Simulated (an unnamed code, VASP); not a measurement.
Two plane-wave programs on MoWS4

File POSCAR:

```
MoWS4
1.0
    3.1203657488      0.0000000000      0.0000000000
   -1.5601828744      2.7023160076      0.0000000000
    0.0000000000      0.0000000000     24.4600000000
S Mo W
4 1 1
Direct
    0.6666666667      0.3333333333      0.3155143479
    0.6666666667      0.3333333333      0.4430773698
    0.0000000000      0.0000000000      0.5560557898
    0.0000000000      0.0000000000      0.6845284707
    0.3333333333      0.6666666667      0.3794159056
    0.3333333333      0.6666666667      0.6201816239
```

The input INCAR.step1:

```
SYSTEM = MoWS4
ALGO = Normal
DIPOL = 0.5 0.5 0.500
EDIFF = 1E-5
ENCUT = 400
GGA = PE
GGA_COMPAT = .False.
IDIPOL = 3
ISIF = 2
ISMEAR = 0
LASPH = .True.
LCHARG = .False.
LDIPOL = .True.
LREAL = .False.
LWAVE = .True.
NBANDS = 35
NELM = 120
NELMDL = -8
PREC = Accurate
SIGMA = 0.04
```

File INCAR.step2:

```
SYSTEM = MoWS4
ALGO = Normal
DIPOL = 0.5 0.5 0.500
EDIFF = 1E-6
ENCUT = 400
GGA = PE
GGA_COMPAT = .False.
HFSCREEN = 0.2079
IDIPOL = 3
ISIF = 2
ISMEAR = 0
ISTART = 1
LASPH = .True.
LCHARG = .False.
LDIPOL = .True.
LHFCALC = .True.
LREAL = .False.
LWAVE = .False.
NBANDS = 35
NELM = 120
PREC = Accurate
PRECFOCK = Normal
SIGMA = 0.04
```

Contents of KPOINTS:

```
k-points
0
Gamma
  6 6 1
  0 0 0
```

Input for the unnamed code:

```yaml
crystal:
  lattice:
    - [3.1203657488, 0.0, 0.0]
    - [-1.5601828744, 2.7023160076, 0.0]
    - [0.0, 0.0, 24.46]
  atoms:
    - { symbol: S, position: [0.6666666667, 0.3333333333, 0.3155143479] }
    - { symbol: Mo, position: [0.3333333333, 0.6666666667, 0.3794159056] }
    - { symbol: S, position: [0.6666666667, 0.3333333333, 0.4430773698] }
    - { symbol: S, position: [0.0, 0.0, 0.5560557898] }
    - { symbol: W, position: [0.3333333333, 0.6666666667, 0.6201816239] }
    - { symbol: S, position: [0.0, 0.0, 0.6845284707] }
basis:
  ecutwfc: 420
kpoints:
  mp_grid: { grid: [6, 6, 1] }
hamiltonian:
  xc: hse06
  pseudopotentials: { kind: paw, paw: { folder: soft_1 } }
scf:
  occupations: { method: gaussian, width: 0.04 }
  n_extra_bands: 8
  max_iter: 160
output:
  eigenvalues: true
  write_density: true
  write_potential: true
  elf: true
  volumetric_format: npy
efield:
  axis: 3
  dipole_correction: true
```

Alike in both runs: task single point; functional HSE06; k mesh 6 × 6 × 1; occupations gaussian, width 0.04 eV; no spin polarisation.

|  | VASP | unnamed code |
| --- | --- | --- |
| version | VASP 6.6.1 | unnamed code |
| potentials or method | VASP PAW PBE potentials, release 64 (S, Mo_sv, W_sv) | scalar-relativistic, plane waves, PAW |
| plane-wave cutoff (eV) | 400 | 420 |
| valence electrons in the cell | 52 | 52 |

The unnamed code gave:

* gap on the k mesh at the Fermi level (eV): 1.64
* least direct gap on the mesh (eV): 2.13

Estimate VASP's values.

gap on the k mesh at the Fermi level (eV): 1.66; least direct gap on the mesh (eV): 2.14.

The unnamed code's warnings: xc potential rough in thin density.

Spin-orbit coupling is off throughout.

Time and hardware:

- unnamed code: 85 s of wall time on 2 threads of an Intel Xeon Platinum 8259CL (Skylake/Cascade Lake), started by `dft run input.yaml --threads 2 --pin off --max-ram 5120MiB --backend cpu --events-out ev --progress --plain --runs-dir out`.

Each time is that of a single run on a host shared with other jobs, which can slow it. A run may also have computed things that aren't shown. The unnamed code was a development build. These times show the scale of the cost.
